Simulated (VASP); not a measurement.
Write the native input for VASP 6.6.1 that does the following.

```
Task                   : single point
Functional             : PBE
Dispersion             : D3(BJ)
Potentials or basis    : VASP PAW PBE potentials, release 64 (Pt, S)
Cutoff                 : 400 eV
k mesh                 : 15 × 15 × 1
Occupations            : gaussian, width 0.1 eV
Spin                   : no spin polarisation
Dipole correction      : yes
Further INCAR settings : ALGO = Normal; EDIFF = 1e-06; NBANDS = 18; NELMDL = -8
```

The structure of PtS2 lies in POSCAR:

```
PtS2
1.0
    3.3710000000      0.0000000000      0.0000000000
   -1.6855000000      2.9193716362      0.0000000000
    0.0000000000      0.0000000000     32.0000000000
Pt S
1 2
Direct
    0.0000000000      0.0000000000      0.5000000000
    0.3333333333      0.6666666667      0.5433281250
    0.3333333333      0.6666666667      0.4566718750
```

The input as run:

INCAR

```
ALGO = Normal ; DIPOL = 0.5 0.5 0.500
EDIFF = 1E-6 ; ENCUT = 400
GGA = PE ; GGA_COMPAT = F
IDIPOL = 3 ; ISIF = 2
ISMEAR = 0 ; IVDW = 12
LASPH = T ; LCHARG = F
LDIPOL = T ; LREAL = F
LWAVE = F ; NBANDS = 18
NELM = 120 ; NELMDL = -8
PREC = Accurate ; SIGMA = 0.1
```

KPOINTS

```
k-points
0
Gamma
  15 15 1
```

Potentials or basis: VASP PAW PBE potentials, release 64 (Pt, S).

Launch:

```sh
$ cat potpaw_PBE.64/Pt/POTCAR potpaw_PBE.64/S/POTCAR > POTCAR
$ mpirun -np 1 vasp_std > vasp.out
```

Results of the run:

- Largest force: 0.807 eV/Å
- Band gap on the k mesh: zero (bands 11 and 12 overlap by 0.72 eV)
- Dispersion energy per atom: -0.296 eV

Caveat: spin-orbit coupling is left out, which moves the levels of the heavy elements.

Wall time 3.1 min on 1 thread of Intel(R) Xeon(R) Processor (Emerald Rapids), with other jobs on the host, peak memory 0.38 GiB.
